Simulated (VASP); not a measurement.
Here is a VASP 6.6.1 calculation.

INCAR

```
ALGO     = Normal         # electronic algorithm
EDIFF    = 1E-6           # SCF threshold, eV
ENCUT    = 500            # plane-wave cutoff, eV
GGA_COMPAT= False        
ISIF     = 2              # what is computed and relaxed
ISMEAR   = 0              # smearing method
ISPIN    = 2              # spin polarisation
LASPH    = True           # aspherical terms in the spheres
LCHARG   = False          # write CHGCAR
LDAU     = True           # DFT+U
LDAUJ    = 0.7 0        
LDAUL    = 3 -1           # shell
LDAUPRINT= 1            
LDAUTYPE = 1            
LDAUU    = 7 0            # U, eV
LMAXMIX  = 6              # l up to which the mixer works
LORBIT   = 11             # projections on sites
LREAL    = False          # projectors in reciprocal space
LWAVE    = False          # write WAVECAR
MAGMOM   = 1.02 -0.05 -0.05 -0.05 # initial moments
NBANDS   = 28             # bands
NELM     = 200            # most SCF steps
NUPDOWN  = 0.75           # fixed moment
PREC     = Accurate       # precision mode
SIGMA    = 0.05           # smearing width, eV
```

KPOINTS

```
k-points
0
Gamma
  4 4 4
```

File POSCAR:

```
CeCl3
1.0
    5.6773520800      0.0000000000      0.0000000000
    0.0000000000      5.6773520800      0.0000000000
    0.0000000000      0.0000000000      5.6773520800
Ce Cl
1 3
Direct
    0.0000000000      0.0000000000      0.0000000000
    0.5000000000      0.0000000000      0.0000000000
    0.0000000000      0.0000000000      0.5000000000
    0.0000000000      0.5000000000      0.0000000000
```

Potentials or basis: VASP PAW LDA potentials, release 64 (Ce, Cl).

The run is started by

```sh
$ cat potpaw_LDA.64/Ce/POTCAR potpaw_LDA.64/Cl/POTCAR > POTCAR
$ mpirun -np 1 vasp_std > vasp.out
```

Estimate the pressure.

-3.9 GPa.

Eigenvalues of the final occupation matrices:
```
    site  spin  trace                         eigenvalues
site 1 f     1   0.93  0.00 0.02 0.02 0.02 0.29 0.29 0.29
site 1 f     2   0.06  0.00 0.00 0.00 0.00 0.01 0.01 0.01
```

Caveat: the magnetic or orbital state may not be the lowest; the cell stands under tension; spin-orbit coupling is left out, which moves the levels of the heavy elements; the total moment is fixed, so each spin has its own Fermi level and the state may be an excited one.

Timing: the LDA+U single point behind this (4 atoms in its input) took 3 min of wall time on one MPI rank of Intel Xeon 8481C. The host was shared with other jobs, which can slow a run.
